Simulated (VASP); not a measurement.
# YMn2 (F-43m) in VASP: further runs

The runs below take YMn2 through single point, with PBE, PBE+D3(BJ).

Program: VASP 6.6.1. These are calculated values, not measurements. Logs are shortened: lines on timing, memory, paths and dates and some standing lists are left out, and cuts for length are marked.

## Step 1: The cell of the first run

Symmetry: F-43m, No. 216, cubic system. The conventional cell has a = 6.432 Å, b = 6.432 Å, c = 6.432 Å, α = 90.00°, β = 90.00°, γ = 90.00°. Within 3.7 Å of Y (site symmetry -43m) lie 10 Mn at 2.79 to 3.22 Å. Within 3.7 Å of Mn (site symmetry -43m) lie 4 Mn at 2.79 Å and 6 Y at 3.22 Å. Within 3.7 Å of Mn (site symmetry -43m) lie 4 Y at 2.79 Å and 4 Mn at 2.79 Å.

## Step 2: Single point, PBE, collinear spin

File INCAR:

```
PREC     = Accurate       # precision mode
ENCUT    = 500            # plane-wave cutoff, eV
EDIFF    = 1E-6           # SCF threshold, eV
ISMEAR   = 0              # smearing method
SIGMA    = 0.1            # smearing width, eV
LREAL    = False          # projectors in reciprocal space
LASPH    = True           # aspherical terms in the spheres
NELM     = 200            # most SCF steps
ALGO     = Normal         # electronic algorithm
ISIF     = 2              # what is computed and relaxed
LWAVE    = False          # write WAVECAR
LCHARG   = True           # write CHGCAR
ISPIN    = 2              # spin polarisation
MAGMOM   = -0.18 3.99 3.56 # initial moments
LORBIT   = 11             # projections on sites
LMAXMIX  = 4              # l up to which the mixer works
GGA      = PE             # functional
LELF     = True           # ELF
LVHAR    = True         
NBANDS   = 30             # bands
GGA_COMPAT= False
```

File KPOINTS:

```
regular mesh
0
Gamma
  4 4 4
```

File POSCAR:

```
YMn2
1.0
    0.0000000000      3.2161105037      3.2161105037
    3.2161105037      0.0000000000      3.2161105037
    3.2161105037      3.2161105037      0.0000000000
Y Mn
1 2
Direct
    0.0000000000      0.0000000000      0.0000000000
    0.5000000000      0.5000000000      0.5000000000
    0.7500000000      0.7500000000      0.7500000000
```

Potentials or basis: VASP PAW PBE potentials, release 64 (Y_sv, Mn_pv).

Launch:

```console
cat potpaw_PBE.64/Y_sv/POTCAR potpaw_PBE.64/Mn_pv/POTCAR > POTCAR
mpirun -np 1 vasp_std > vasp.out
```

OUTCAR:

```text
PREC = Accurate
   ENCUT = 500
   EDIFF = 1E-6
   ISMEAR = 0
   LREAL = False
   LASPH = True
   NELM = 200
   ISIF = 2
   ISPIN = 2
   LORBIT = 11
   GGA = PE

 ion  position               nearest neighbor table
   1  0.000  0.000  0.000-   3 2.79   3 2.79   3 2.79   3 2.79   2 3.22   2 3.22   2 3.22   2 3.22
                             2 3.22   2 3.22
   2  0.500  0.500  0.500-   3 2.79   3 2.79   3 2.79   3 2.79   1 3.22   1 3.22   1 3.22   1 3.22
                             1 3.22   1 3.22
   3  0.750  0.750  0.750-   2 2.79   2 2.79   2 2.79   1 2.79   2 2.79   1 2.79   1 2.79   1 2.79

  LATTYP: Found a face centered cubic cell.
 ALAT       =     6.4322210074

  Lattice vectors:

 A1 = (   0.0000000000,   3.2161105037,   3.2161105037)
 A2 = (   3.2161105037,   0.0000000000,   3.2161105037)
 A3 = (   3.2161105037,   3.2161105037,   0.0000000000)

Analysis of symmetry for initial positions (statically):
=====================================================================
 Subroutine PRICEL returns:
 Original cell was already a primitive cell.

 Routine SETGRP: Setting up the symmetry group for a
 face centered cubic supercell.

 Subroutine GETGRP returns: Found 24 space group operations
 (whereof 24 operations were pure point group operations)
 out of a pool of 48 trial point group operations.

The static configuration has the point symmetry T_d .

Analysis of symmetry for dynamics (positions and initial velocities):
=====================================================================
 Subroutine PRICEL returns:
 Original cell was already a primitive cell.

 Routine SETGRP: Setting up the symmetry group for a
 face centered cubic supercell.

 Subroutine GETGRP returns: Found 24 space group operations
 (whereof 24 operations were pure point group operations)
 out of a pool of 48 trial point group operations.

The dynamic configuration has the point symmetry T_d .

Analysis of structural, dynamic, and magnetic symmetry:
=====================================================================
 Subroutine PRICEL returns:
 Original cell was already a primitive cell.

 Routine SETGRP: Setting up the symmetry group for a
 face centered cubic supercell.

 Subroutine GETGRP returns: Found 24 space group operations
 (whereof 24 operations were pure point group operations)
 out of a pool of 48 trial point group operations.

The overall configuration has the point symmetry T_d .

 Subroutine INISYM returns: Found 24 space group operations
 (whereof 24 operations are pure point group operations),
 and found     1 'primitive' translations

----------------------------------------------------------------------------------------

                                     Primitive cell

  volume of cell :      66.5308

  direct lattice vectors                    reciprocal lattice vectors
     0.000000000  3.216110504  3.216110504    -0.155467295  0.155467295  0.155467295
     3.216110504  0.000000000  3.216110504     0.155467295 -0.155467295  0.155467295
     3.216110504  3.216110504  0.000000000     0.155467295  0.155467295 -0.155467295

  length of vectors
     4.548267092  4.548267092  4.548267092     0.269277254  0.269277254  0.269277254

  position of ions in fractional coordinates (direct lattice)
     0.000000000  0.000000000  0.000000000
     0.500000000  0.500000000  0.500000000
     0.750000000  0.750000000  0.750000000

  ion indices of the primitive-cell ions
   primitive index   ion index
                 1           1
                 2           2
                 3           3

----------------------------------------------------------------------------------------

 KPOINTS: regular mesh

Automatic generation of k-mesh.
 Grid dimensions read from file:
 generate k-points for:    4    4    4

 Generating k-lattice:

  Cartesian coordinates                     Fractional coordinates (reciprocal lattice)
    -0.038866824  0.038866824  0.038866824     0.250000000  0.000000000  0.000000000
     0.038866824 -0.038866824  0.038866824     0.000000000  0.250000000  0.000000000
     0.038866824  0.038866824 -0.038866824     0.000000000  0.000000000  0.250000000

  Length of vectors
     0.067319313  0.067319313  0.067319313

  Shift w.r.t. Gamma in fractional coordinates (k-lattice)
     0.000000000  0.000000000  0.000000000

 Subroutine IBZKPT returns following result:
 ===========================================

 Found      8 irreducible k-points:

 Following reciprocal coordinates:
            Coordinates               Weight
  0.000000  0.000000  0.000000      1.000000
  0.250000  0.000000  0.000000      8.000000
  0.500000  0.000000  0.000000      4.000000
  0.250000  0.250000  0.000000      6.000000
  0.500000  0.250000  0.000000     24.000000
 -0.250000  0.250000  0.000000     12.000000
  0.500000  0.500000  0.000000      3.000000
 -0.250000  0.500000  0.250000      6.000000
   k-points           NKPTS =      8   k-points in BZ     NKDIM =      8   number of bands    NBANDS=     30
   number of dos      NEDOS =    301   number of ions     NIONS =      3
   total plane-waves  NPLWV =  46656
   dimension x,y,z NGX =    36 NGY =   36 NGZ =   36
   dimension x,y,z NGXF=    72 NGYF=   72 NGZF=   72
   ions per type =               1   2
   NGX,Y,Z   is equivalent  to a cutoff of  13.16, 13.16, 13.16 a.u.
   NGXF,Y,Z  is equivalent  to a cutoff of  26.32, 26.32, 26.32 a.u.
 SYSTEM =  unknown system
   PREC   = accura    normal or accurate (medium, high low for compatibility)
   ISTART =      0    job   : 0-new  1-cont  2-samecut
   ICHARG =      2    charge: 1-file 2-atom 10-const
   ISPIN  =      2    spin polarized calculation?
   LNONCOLLINEAR =      F non collinear calculations
   LSORBIT =      F    spin-orbit coupling
   LASPH  =      T    aspherical Exc in radial PAW
   ENCUT  =  500.0 eV  36.75 Ry    6.06 a.u.   8.29  8.29  8.29*2*pi/ulx,y,z
   NELM   =    200;   NELMIN=  2; NELMDL= -5     # of ELM steps
   EDIFF  = 0.1E-05   stopping-criterion for ELM
   LREAL  =      F    real-space projection
   EDIFFG = 0.1E-04   stopping-criterion for IOM
   NSW    =      0    number of steps for IOM
   IBRION =     -1    ionic relax: 0-MD 1-quasi-New 2-CG
   NFREE  =      0    steps in history (QN), initial steepest desc. (CG)
   ISIF   =      2    stress and relaxation
   ISYM   =      2    0-nonsym 1-usesym 2-fastsym
   POTIM  = 0.5000    time-step for ionic-motion
   TEBEG  =    0.0;   TEEND  =   0.0 temperature during run
   PSTRESS=    0.0 pullay stress
   NELECT =      37.0000    total number of electrons
   NUPDOWN=      -1.0000    fix difference up-down
   EMIN   =  10.00;   EMAX   =-10.00  energy-range for DOS
   EFERMI =   0.00;   METHOD = LEGACY
   ISMEAR =     0;   SIGMA  =   0.10  broadening in eV -4-tet -1-fermi 0-gaus
   EFERMI_NEDOS =   21; number of points for ismear=-14 and -15
   IALGO  =     38    algorithm
   IMIX   =      4    mixing-type and parameters
     AMIX     =   0.40;   BMIX     =  1.00
     AMIX_MAG =   1.60;   BMIX_MAG =  1.00
  volume/ion in A,a.u.               =      22.18       149.66
  Fermi-wavevector in a.u.,A,eV,Ry     =   1.346277  2.544095 24.660041  1.812462
  Thomas-Fermi vector in A             =   2.474122
   LORBIT       =     11    0 simple, 1 ext, 2 COOP (PROOUT), +10 PAW based schemes
   GGA     = PE    functional components
   LHFCALC =     F    Hartree Fock is set to
   AEXX    =    0.0000 exact exchange contribution
   IVDW    =     0    specifies the selected vdW correction
   LEPSILON=     F    determine dielectric tensor
   LRPA    =     F    only Hartree local field effects (RPA)
 spin polarized calculation
 Gauss-broadening in eV      SIGMA  =   0.10
  energy-cutoff  :      500.00
  volume of cell :       66.53
 maximum number of plane-waves:      1708
 NGX is ok and might be reduce to    36

 number of electron      36.9999996 magnetization       6.6813184

 Free energy of the ion-electron system (eV)
  ---------------------------------------------------
  ext. energy  EPLUGINS =         0.00000000
  ---------------------------------------------------
  free energy    TOTEN  =       -22.19351395 eV

  energy without entropy =      -22.17060988  energy(sigma->0) =      -22.18206192

 E-fermi :   4.2627     XC(G=0): -10.3002

 val. band max:        4.2581509958   @ k =   0.2500   0.2500   0.0000
 cond. band min:       4.2755165997   @ k =  -0.2500   0.5000   0.2500
 fundamental gap:      0.0173656039
 Fermi energy:         4.2627048635

 spin component 1

 k-point     1 :       0.0000    0.0000    0.0000
  band No.  band energies     occupation
      1     -45.1896      1.00000
      2     -45.1896      1.00000
      3     -45.1896      1.00000
      4     -44.8865      1.00000
      5     -44.8865      1.00000
      6     -44.8865      1.00000
[... 22 lines left out ...]
     29      10.1551      0.00000
     30      11.0612      0.00000

 k-point     2 :       0.2500    0.0000    0.0000
  band No.  band energies     occupation
      1     -45.1903      1.00000
      2     -45.1903      1.00000
      3     -45.1894      1.00000
      4     -44.8876      1.00000
      5     -44.8859      1.00000
      6     -44.8859      1.00000
[... 22 lines left out ...]
     29      11.8756      0.00000
     30      11.8756      0.00000

 k-point     3 :       0.5000    0.0000    0.0000
  band No.  band energies     occupation
      1     -45.1910      1.00000
      2     -45.1910      1.00000
      3     -45.1893      1.00000
      4     -44.8887      1.00000
      5     -44.8853      1.00000
      6     -44.8853      1.00000
[... 131 lines left out ...]
      6     -44.8839      1.00000
[... 22 lines left out ...]
     29       8.9209      0.00000
     30      12.1283      0.00000

 k-point     8 :      -0.2500    0.5000    0.2500
  band No.  band energies     occupation
      1     -45.1927      1.00000
      2     -45.1927      1.00000
      3     -45.1866      1.00000
      4     -44.8903      1.00000
      5     -44.8851      1.00000
      6     -44.8840      1.00000
[... 22 lines left out ...]
     29       9.8829      0.00000
     30      13.7458      0.00000
 Fermi energy:         4.2627048635

 spin component 2

 k-point     1 :       0.0000    0.0000    0.0000
  band No.  band energies     occupation
      1     -41.5833      1.00000
      2     -41.5833      1.00000
      3     -41.5833      1.00000
      4     -41.4073      1.00000
      5     -41.4073      1.00000
      6     -41.4073      1.00000
[... 22 lines left out ...]
     29      11.1920      0.00000
     30      11.2829      0.00000

 k-point     2 :       0.2500    0.0000    0.0000
  band No.  band energies     occupation
      1     -41.5849      1.00000
      2     -41.5849      1.00000
      3     -41.5840      1.00000
      4     -41.4085      1.00000
      5     -41.4057      1.00000
      6     -41.4057      1.00000
[... 22 lines left out ...]
     29      12.5777      0.00000
     30      12.5777      0.00000

 k-point     3 :       0.5000    0.0000    0.0000
  band No.  band energies     occupation
      1     -41.5865      1.00000
      2     -41.5865      1.00000
      3     -41.5850      1.00000
      4     -41.4095      1.00000
      5     -41.4043      1.00000
      6     -41.4043      1.00000
[... 154 lines left out ...]
     29       9.6883      0.00000
     30      12.8698      0.00000

 k-point     8 :      -0.2500    0.5000    0.2500
  band No.  band energies     occupation
      1     -41.5934      1.00000
      2     -41.5902      1.00000
      3     -41.5763      1.00000
      4     -41.4153      1.00000
      5     -41.4011      1.00000
      6     -41.4011      1.00000
[... 22 lines left out ...]
     29      10.1182      0.00000
     30      14.5595      0.00000

------------------------ aborting loop because EDIFF is reached ----------------------------------------

  FORCE on cell =-STRESS in cart. coord.  units (eV):
  Direction    XX          YY          ZZ          XY          YZ          ZX
  --------------------------------------------------------------------------------------
  -------------------------------------------------------------------------------------
  Total        0.2127521      0.2127521      0.2127521      0.0000000      0.0000000     -0.0000000
  in kB        5.1234380      5.1234380      5.1234380      0.0000000      0.0000000     -0.0000000
  external PRESSURE =       5.1234380 kB  Pullay stress =       0.0000000 kB

 VOLUME and BASIS-vectors are now :
 -----------------------------------------------------------------------------
  energy-cutoff  :      500.00
  volume of cell :       66.53
      direct lattice vectors                 reciprocal lattice vectors
     0.000000000  3.216110504  3.216110504    -0.155467295  0.155467295  0.155467295
     3.216110504  0.000000000  3.216110504     0.155467295 -0.155467295  0.155467295
     3.216110504  3.216110504  0.000000000     0.155467295  0.155467295 -0.155467295

 POSITION                                       TOTAL-FORCE (eV/Angst)
 -----------------------------------------------------------------------------------
      0.00000      0.00000      0.00000         0.000000      0.000000      0.000000
      3.21611      3.21611      3.21611         0.000000     -0.000000      0.000000
      4.82417      4.82417      4.82417        -0.000000      0.000000     -0.000000
 -----------------------------------------------------------------------------------
    total drift:                                0.000000      0.000000      0.000000

  FREE ENERGIE OF THE ION-ELECTRON SYSTEM (eV)
  ---------------------------------------------------
  free  energy   TOTEN  =       -22.1935139544 eV

  energy  without entropy=      -22.1706098829  energy(sigma->0) =      -22.18206192

 total charge

# of ion       s       p       d       f       tot
--------------------------------------------------
    1        2.279   6.275   1.069   0.032   9.655
    2        0.360   6.148   4.957   0.000  11.465
    3        0.424   6.165   5.079   0.000  11.667
--------------------------------------------------
tot          3.062  18.588  11.104   0.032  32.786

 magnetization (x)

# of ion       s       p       d       f       tot
--------------------------------------------------
    1       -0.040   0.043  -0.229   0.011  -0.215
    2        0.036   0.005   3.539   0.000   3.579
    3        0.012   0.022   3.152   0.000   3.186
--------------------------------------------------
tot          0.008   0.069   6.462   0.011   6.550
```

Wall time 53 s (1 thread of Intel Xeon 8481C, shared host); peak memory 0.26 GiB.

Results:

| Property | Result |
| --- | --- |
| Free energy | -22.1935 eV |
| Pressure | 0.5 GPa |
| Net moment | 6.68 μB per cell |
| Site moments | Y -0.21; Mn +3.58, +3.19 μB |
| Valence electrons inside the program's atomic spheres | Y 9.65; Mn 11.46, 11.67 |

Caveat: the k points lie up to 0.42 Å⁻¹ apart.

## Step 3: Single point, PBE+D3(BJ), collinear spin

This run uses another cell than the first one, of 22.47 Å³/atom.

File INCAR:

```
SYSTEM = YMn2
ALGO = Normal
EDIFF = 1E-6
ENCUT = 500
GGA = PE
GGA_COMPAT = .False.
ISIF = 2
ISMEAR = 0
ISPIN = 2
IVDW = 12
LASPH = .True.
LCHARG = .False.
LMAXMIX = 4
LORBIT = 11
LREAL = .False.
LWAVE = .False.
MAGMOM = -0.18 3.99 3.56
NBANDS = 30
NELM = 200
PREC = Accurate
SIGMA = 0.1
```

File KPOINTS:

```
k-points
0
Gamma
  4 4 4
  0 0 0
```

File POSCAR:

```
YMn2
1.0
    0.0000000000      3.2301690000      3.2301690000
    3.2301690000      0.0000000000      3.2301690000
    3.2301690000      3.2301690000      0.0000000000
Y Mn
1 2
Direct
    0.0000000000      0.0000000000      0.0000000000
    0.5000000000      0.5000000000      0.5000000000
    0.7500000000      0.7500000000      0.7500000000
```

Potentials or basis: VASP PAW PBE potentials, release 64 (Y_sv, Mn_pv).

Launch:

```console
cat potpaw_PBE.64/Y_sv/POTCAR potpaw_PBE.64/Mn_pv/POTCAR > POTCAR
mpirun -np 1 vasp_std > vasp.out
```

It took 89 s on 1 thread of Intel Xeon 8481C, shared host; peak memory 0.27 GiB.

Results (log left out):

```yaml
Free_energy: -22.9909 eV
Pressure: -2.2 GPa
Net_moment: 6.69 μB per cell
Site_moments: Y -0.23; Mn +3.60, +3.20 μB
Valence_electrons_inside_the_program's_atomic_spheres: Y 9.63; Mn 11.46, 11.65
Dispersion_energy_per_atom: -0.265 eV
```

Levels at points of the mesh, in eV from the Fermi level:
Spin up:
| k point | band 20 | band 21 | band 22 | band 23 | band 24 | band 25 |
| --- | --- | --- | --- | --- | --- | --- |
| (0.00, 0.00, 0.00) | -1.08 | -1.08 | 1.90 | 1.90 | 1.90 | 3.92 |
| (0.50, 0.00, 0.00) | -1.42 | -1.42 | -0.96 | 1.02 | 1.02 | 3.64 |
| (0.50, 0.50, 0.00) | -1.36 | -0.85 | -0.59 | 1.57 | 1.57 | 1.91 |
Spin down:
| k point | band 11 | band 12 | band 13 | band 14 | band 15 | band 16 | band 17 | band 18 | band 19 | band 20 |
| --- | --- | --- | --- | --- | --- | --- | --- | --- | --- | --- |
| (0.00, 0.00, 0.00) | -5.46 | -1.03 | -1.03 | -0.36 | -0.36 | -0.36 | 0.40 | 0.40 | 0.40 | 2.06 |
| (0.50, 0.00, 0.00) | -3.00 | -2.28 | -0.54 | -0.54 | -0.01 | 0.07 | 0.07 | 0.57 | 0.57 | 1.58 |
| (0.50, 0.50, 0.00) | -2.71 | -1.92 | -1.46 | -0.84 | 0.19 | 0.19 | 0.37 | 0.89 | 1.63 | 1.63 |

Caveat: the k points lie up to 0.42 Å⁻¹ apart.

(Continued in part 2 of 2.)
